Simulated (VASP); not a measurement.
# Sn3P2 (R-3m) in VASP: single point with PBE

Aim: the single point of Sn3P2 with PBE.

All numbers are computed with VASP 6.6.1; they aren't measurements. Logs are shortened: lines on timing, memory, paths and dates and some standing lists are left out, and cuts for length are marked.

### Step 1. The cell of the first run

The structure is trigonal, space group R-3m (No. 166). The conventional cell has a = 4.031 Å, b = 4.031 Å, c = 26.089 Å, α = 90.00°, β = 90.00°, γ = 120.00°. Sn (site symmetry -3m) has 6 P at 2.90 Å and 12 Sn at 3.91 to 4.03 Å within 4.1 Å. Sn (site symmetry 3m) has 3 P at 2.72 Å and 3 Sn at 3.35 Å within 3.6 Å. Within 3.6 Å of P (site symmetry 3m) lie 6 Sn at 2.72 to 2.90 Å.

### Step 2. Single point, PBE

Contents of INCAR:

```
SYSTEM = Sn3P2
  PREC = Accurate
  ENCUT = 520
  EDIFF = 1E-6
  ISMEAR = 0
  SIGMA = 0.1
  LREAL = .FALSE.
  LASPH = .TRUE.
  NELM = 80
  ALGO = Normal
  ISIF = 2
  LWAVE = .FALSE.
  LCHARG = .FALSE.
  GGA = PE
  NBANDS = 34
```

Contents of KPOINTS:

```
regular mesh
0
G
  12 12 12
  0 0 0
```

Contents of POSCAR:

```
Sn3P2
1.0
    2.0153271512      1.1635496732      8.6962433912
   -2.0153271512      1.1635496732      8.6962433912
    0.0000000000     -2.3270993465      8.6962433912
Sn P
3 2
Direct
    0.0000000000      0.0000000000      0.0000000000
    0.2127633728      0.2127633728      0.2127633728
    0.7872366272      0.7872366272      0.7872366272
    0.3997048649      0.3997048649      0.3997048649
    0.6002951351      0.6002951351      0.6002951351
```

Potentials or basis: VASP PAW PBE potentials, release 64 (Sn_d, P).

Run with:

```bash
cat potpaw_PBE.64/Sn_d/POTCAR potpaw_PBE.64/P/POTCAR > POTCAR
mpirun -np 1 vasp_std > vasp.out
```

OUTCAR:

```text
SYSTEM = Sn3P2
   PREC = Accurate
   ENCUT = 520
   EDIFF = 1E-6
   ISMEAR = 0
   LREAL = .FALSE.
   LASPH = .TRUE.
   NELM = 80
   ISIF = 2
   GGA = PE

 ion  position               nearest neighbor table
   1  0.000  0.000  0.000-   5 2.90   4 2.90   5 2.90   5 2.90   4 2.90   4 2.90
   2  0.213  0.213  0.213-   5 2.72   5 2.72   5 2.72   3 3.35   3 3.35   3 3.35
   3  0.787  0.787  0.787-   4 2.72   4 2.72   4 2.72   2 3.35   2 3.35   2 3.35
   4  0.400  0.400  0.400-   3 2.72   3 2.72   3 2.72   1 2.90   1 2.90   1 2.90
   5  0.600  0.600  0.600-   2 2.72   2 2.72   2 2.72   1 2.90   1 2.90   1 2.90

  LATTYP: Found a trigonal (rhomboedric) cell.
 ALAT       =     9.0022241967
 COS(alpha) =     0.8997645238

  Lattice vectors:

 A1 = (   2.0153271512,   1.1635496732,   8.6962433912)
 A2 = (  -2.0153271512,   1.1635496732,   8.6962433912)
 A3 = (   0.0000000000,  -2.3270993465,   8.6962433912)

Analysis of symmetry for initial positions (statically):
=====================================================================
 Subroutine PRICEL returns:
 Original cell was already a primitive cell.

 Routine SETGRP: Setting up the symmetry group for a
 trigonal (rhombohedral) supercell.

 Subroutine GETGRP returns: Found 12 space group operations
 (whereof 12 operations were pure point group operations)
 out of a pool of 12 trial point group operations.

The static configuration has the point symmetry D_3d.

Analysis of symmetry for dynamics (positions and initial velocities):
=====================================================================
 Subroutine PRICEL returns:
 Original cell was already a primitive cell.

 Routine SETGRP: Setting up the symmetry group for a
 trigonal (rhombohedral) supercell.

 Subroutine GETGRP returns: Found 12 space group operations
 (whereof 12 operations were pure point group operations)
 out of a pool of 12 trial point group operations.

The dynamic configuration has the point symmetry D_3d.

 Subroutine INISYM returns: Found 12 space group operations
 (whereof 12 operations are pure point group operations),
 and found     1 'primitive' translations

----------------------------------------------------------------------------------------

                                     Primitive cell

  volume of cell :     122.3527

  direct lattice vectors                    reciprocal lattice vectors
     2.015327151  1.163549673  8.696243391     0.248098677  0.143239838  0.038330727
    -2.015327151  1.163549673  8.696243391    -0.248098677  0.143239838  0.038330727
     0.000000000 -2.327099346  8.696243391     0.000000000 -0.286479676  0.038330727

  length of vectors
     9.002224197  9.002224197  9.002224197     0.289032610  0.289032610  0.289032610

  position of ions in fractional coordinates (direct lattice)
     0.000000000  0.000000000  0.000000000
     0.212763373  0.212763373  0.212763373
     0.787236627  0.787236627  0.787236627
     0.399704865  0.399704865  0.399704865
     0.600295135  0.600295135  0.600295135

  ion indices of the primitive-cell ions
   primitive index   ion index
                 1           1
                 2           2
                 3           3
                 4           4
                 5           5

----------------------------------------------------------------------------------------

 KPOINTS: regular mesh

Automatic generation of k-mesh.
 Grid dimensions read from file:
 generate k-points for:   12   12   12

 Generating k-lattice:

  Cartesian coordinates                     Fractional coordinates (reciprocal lattice)
     0.020674890  0.011936653  0.003194227     0.083333333  0.000000000 -0.000000000
    -0.020674890  0.011936653  0.003194227     0.000000000  0.083333333 -0.000000000
     0.000000000 -0.023873306  0.003194227     0.000000000  0.000000000  0.083333333

  Length of vectors
     0.024086051  0.024086051  0.024086051

  Shift w.r.t. Gamma in fractional coordinates (k-lattice)
     0.000000000  0.000000000  0.000000000

 Subroutine IBZKPT returns following result:
 ===========================================

 Found    189 irreducible k-points:

 Following reciprocal coordinates:
            Coordinates               Weight
  0.000000  0.000000  0.000000      1.000000
  0.083333  0.000000 -0.000000      6.000000
  0.166667  0.000000 -0.000000      6.000000
  0.250000  0.000000 -0.000000      6.000000
  0.333333  0.000000 -0.000000      6.000000
  0.416667  0.000000 -0.000000      6.000000
[... 16 lines left out ...]
  0.500000  0.166667 -0.000000     12.000000
 -0.416667  0.166667  0.000000     12.000000
 [... further k-points ...]
   k-points           NKPTS =    189   k-points in BZ     NKDIM =    189   number of bands    NBANDS=     34
   number of dos      NEDOS =    301   number of ions     NIONS =      5
   total plane-waves  NPLWV = 343000
   dimension x,y,z NGX =    70 NGY =   70 NGZ =   70
   dimension x,y,z NGXF=   140 NGYF=  140 NGZF=  140
   ions per type =               3   2
   NGX,Y,Z   is equivalent  to a cutoff of  12.93, 12.93, 12.93 a.u.
   NGXF,Y,Z  is equivalent  to a cutoff of  25.85, 25.85, 25.85 a.u.
 SYSTEM =  Sn3P2
   PREC   = accura    normal or accurate (medium, high low for compatibility)
   ISTART =      0    job   : 0-new  1-cont  2-samecut
   ICHARG =      2    charge: 1-file 2-atom 10-const
   ISPIN  =      1    spin polarized calculation?
   LNONCOLLINEAR =      F non collinear calculations
   LSORBIT =      F    spin-orbit coupling
   LASPH  =      T    aspherical Exc in radial PAW
   ENCUT  =  520.0 eV  38.22 Ry    6.18 a.u.  16.74 16.74 16.74*2*pi/ulx,y,z
   NELM   =     80;   NELMIN=  2; NELMDL= -5     # of ELM steps
   EDIFF  = 0.1E-05   stopping-criterion for ELM
   LREAL  =      F    real-space projection
[... 7 lines left out ...]
   TEBEG  =    0.0;   TEEND  =   0.0 temperature during run
   PSTRESS=    0.0 pullay stress
   NELECT =      52.0000    total number of electrons
   NUPDOWN=      -1.0000    fix difference up-down
   EMIN   =  10.00;   EMAX   =-10.00  energy-range for DOS
   EFERMI =   0.00;   METHOD = LEGACY
   ISMEAR =     0;   SIGMA  =   0.10  broadening in eV -4-tet -1-fermi 0-gaus
   EFERMI_NEDOS =   21; number of points for ismear=-14 and -15
   IALGO  =     38    algorithm
   IMIX   =      4    mixing-type and parameters
     AMIX     =   0.40;   BMIX     =  1.00
     AMIX_MAG =   1.60;   BMIX_MAG =  1.00
  volume/ion in A,a.u.               =      24.47       165.14
  Fermi-wavevector in a.u.,A,eV,Ry     =   1.230849  2.325967 20.612683  1.514989
  Thomas-Fermi vector in A             =   2.365682
   LORBIT       =      0    0 simple, 1 ext, 2 COOP (PROOUT), +10 PAW based schemes
   GGA     = PE    functional components
   LHFCALC =     F    Hartree Fock is set to
   AEXX    =    0.0000 exact exchange contribution
   IVDW    =     0    specifies the selected vdW correction
   LEPSILON=     F    determine dielectric tensor
   LRPA    =     F    only Hartree local field effects (RPA)
 non-spin polarized calculation
 Gauss-broadening in eV      SIGMA  =   0.10
  energy-cutoff  :      520.00
  volume of cell :      122.35
 maximum number of plane-waves:      3329
 NGX is ok and might be reduce to    70

 number of electron      52.0000001 magnetization

 Free energy of the ion-electron system (eV)
  ---------------------------------------------------
  ext. energy  EPLUGINS =         0.00000000
  ---------------------------------------------------
  free energy    TOTEN  =       -22.42739564 eV

  energy without entropy =      -22.42047092  energy(sigma->0) =      -22.42393328

 E-fermi :   7.3723     XC(G=0): -10.0470

 val. band max:        7.3702311709   @ k =   0.2500   0.1667   0.0833
 cond. band min:       7.3835039957   @ k =   0.3333   0.2500   0.1667
 fundamental gap:      0.0132728248
 Fermi energy:         7.3722507921

 k-point     1 :       0.0000    0.0000    0.0000
  band No.  band energies     occupation
      1     -14.3577      2.00000
      2     -14.3577      2.00000
      3     -14.3475      2.00000
      4     -14.3423      2.00000
      5     -14.3423      2.00000
      6     -14.3264      2.00000
[... 26 lines left out ...]
     33      12.6958      0.00000
     34      12.7019      0.00000

 k-point     2 :       0.0833    0.0000   -0.0000
  band No.  band energies     occupation
      1     -14.3585      2.00000
      2     -14.3560      2.00000
      3     -14.3467      2.00000
      4     -14.3430      2.00000
      5     -14.3427      2.00000
      6     -14.3271      2.00000
[... 26 lines left out ...]
     33      12.0513      0.00000
     34      12.2791      0.00000

 k-point     3 :       0.1667    0.0000   -0.0000
  band No.  band energies     occupation
      1     -14.3612      2.00000
      2     -14.3520      2.00000
      3     -14.3461      2.00000
      4     -14.3432      2.00000
      5     -14.3431      2.00000
      6     -14.3282      2.00000
[... 26 lines left out ...]
     33      11.5506      0.00000
     34      11.5989      0.00000

 k-point     4 :       0.2500    0.0000   -0.0000
  band No.  band energies     occupation
      1     -14.3656      2.00000
      2     -14.3503      2.00000
      3     -14.3489      2.00000
      4     -14.3399      2.00000
      5     -14.3396      2.00000
      6     -14.3285      2.00000
[... 26 lines left out ...]
     33      11.5373      0.00000
     34      11.9291      0.00000

 k-point     5 :       0.3333    0.0000   -0.0000
  band No.  band energies     occupation
      1     -14.3704      2.00000
      2     -14.3518      2.00000
      3     -14.3517      2.00000
      4     -14.3356      2.00000
      5     -14.3336      2.00000
      6     -14.3282      2.00000
[... 621 lines left out ...]
 k-point    22 :       0.4167    0.1667   -0.0000
  band No.  band energies     occupation
      1     -14.3683      2.00000
      2     -14.3558      2.00000
      3     -14.3478      2.00000
      4     -14.3407      2.00000
      5     -14.3314      2.00000
      6     -14.3232      2.00000
[... 26 lines left out ...]
     33      11.6304      0.00000
     34      12.2681      0.00000

 k-point    23 :       0.5000    0.1667   -0.0000
  band No.  band energies     occupation
      1     -14.3706      2.00000
      2     -14.3588      2.00000
      3     -14.3489      2.00000
      4     -14.3356      2.00000
      5     -14.3303      2.00000
      6     -14.3243      2.00000
[... 26 lines left out ...]
     33      12.4716      0.00000
     34      12.9324      0.00000

 k-point    24 :      -0.4167    0.1667    0.0000
  band No.  band energies     occupation
      1     -14.3710      2.00000
      2     -14.3602      2.00000
      3     -14.3493      2.00000
      4     -14.3323      2.00000
      5     -14.3307      2.00000
      6     -14.3253      2.00000
[... 26 lines left out ...]
     33      12.8068      0.00000
     34      13.0723      0.00000

 [... further k-points ...]

------------------------ aborting loop because EDIFF is reached ----------------------------------------

  FORCE on cell =-STRESS in cart. coord.  units (eV):
  Direction    XX          YY          ZZ          XY          YZ          ZX
  --------------------------------------------------------------------------------------
  -------------------------------------------------------------------------------------
  Total       -0.0197324     -0.0197324     -0.0453898      0.0000000      0.0000000     -0.0000000
  in kB       -0.2583906     -0.2583906     -0.5943683      0.0000000      0.0000000     -0.0000000
  external PRESSURE =      -0.3703832 kB  Pullay stress =       0.0000000 kB

 VOLUME and BASIS-vectors are now :
 -----------------------------------------------------------------------------
  energy-cutoff  :      520.00
  volume of cell :      122.35
      direct lattice vectors                 reciprocal lattice vectors
     2.015327151  1.163549673  8.696243391     0.248098677  0.143239838  0.038330727
    -2.015327151  1.163549673  8.696243391    -0.248098677  0.143239838  0.038330727
     0.000000000 -2.327099346  8.696243391     0.000000000 -0.286479676  0.038330727

 POSITION                                       TOTAL-FORCE (eV/Angst)
 -----------------------------------------------------------------------------------
      0.00000      0.00000      0.00000         0.000000      0.000000      0.000000
      0.00000     -0.00000      5.55073         0.000000      0.000000     -0.004968
      0.00000     -0.00000     20.53800         0.000000     -0.000000      0.004968
      0.00000     -0.00000     10.42779         0.000000      0.000000     -0.005422
      0.00000     -0.00000     15.66094         0.000000     -0.000000      0.005422
 -----------------------------------------------------------------------------------
    total drift:                               -0.000000      0.000000     -0.000000

  FREE ENERGIE OF THE ION-ELECTRON SYSTEM (eV)
  ---------------------------------------------------
  free  energy   TOTEN  =       -22.4273956384 eV

  energy  without entropy=      -22.4204709189  energy(sigma->0) =      -22.42393328
```

Wall time 78 min (1 thread of Intel Xeon 8259CL, shared host); peak memory 1.1 GiB.

What came out:

* Free energy: -22.4274 eV
* Pressure: 0.0 GPa
* Largest force: 0.005 eV/Å
* Band gap on the k mesh: zero (bands 26 and 27 overlap by 1.34 eV)

Forces on the atoms (eV/Å):
```
Sn   0.000  0.000  0.000
Sn   0.000  0.000 -0.005
Sn   0.000  0.000  0.005
P    0.000  0.000 -0.005
P    0.000  0.000  0.005
```

Caveat: spin-orbit coupling is left out, which moves the levels of the heavy elements.
